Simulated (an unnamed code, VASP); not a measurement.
# LuAl3N4: VASP beside the unnamed code

```xyz
8
Lattice="3.2067 0.0000 0.0000 -1.6033 2.7771 0.0000 0.0000 0.0000 10.4971" Properties=species:S:1:pos:R:3 pbc="T T T"
Lu    0.0000    0.0000    9.4756
Al    0.0000    1.8514    6.8705
Al    0.0000    1.8514    1.8718
Al    1.6033    0.9257    4.3757
N     0.0000    1.8514    4.9954
N     0.0000    1.8514   -0.0013
N     1.6033    0.9257    2.4972
N     1.6033    0.9257    7.5630
```

Alike in both runs: functional PBE; k mesh 4 × 4 × 2; occupations gaussian, width 0.15 eV; no spin polarisation.

The unnamed code relaxed the structure, and its values are those at the end. VASP's run is a single point on that final structure, the one shown.

|  | VASP | unnamed code |
| --- | --- | --- |
| version | VASP 6.6.1 | unnamed code |
| potentials or method | VASP PAW PBE potentials, release 64 (Lu, Al, N_h) | scalar-relativistic, plane waves, PAW |
| plane-wave cutoff (eV) | 1330 | 420 |
| valence electrons in the cell | 54 | 54 |

The unnamed code gave:

* gap on the k mesh at the Fermi level (eV): 2.88
* least direct gap on the mesh (eV): 2.88
* pressure (GPa): -0.1
* rms of the force components (eV/Å): 0.012

Question: Which values does VASP return?

Answer: gap on the k mesh at the Fermi level (eV): 2.88; least direct gap on the mesh (eV): 2.88; pressure (GPa): 0.0; rms of the force components (eV/Å): 0.045.

The k mesh is coarse, so the values compare programs but aren't converged. Spin-orbit coupling is off throughout.

How long it took:

- unnamed code: 52 s of wall time on 1 thread of an Intel Xeon at 2.5 GHz (Skylake/Cascade Lake), started by `dft run input.yaml --threads 1 --pin off --max-ram 2560MiB --backend cpu --events-out ev --progress --plain --runs-dir out`.

Each time is that of a single run on a host shared with other jobs, which can slow it. The unnamed code's time covers its whole relaxation, of 7 steps. The unnamed code was a development build. These times show the scale of the cost.
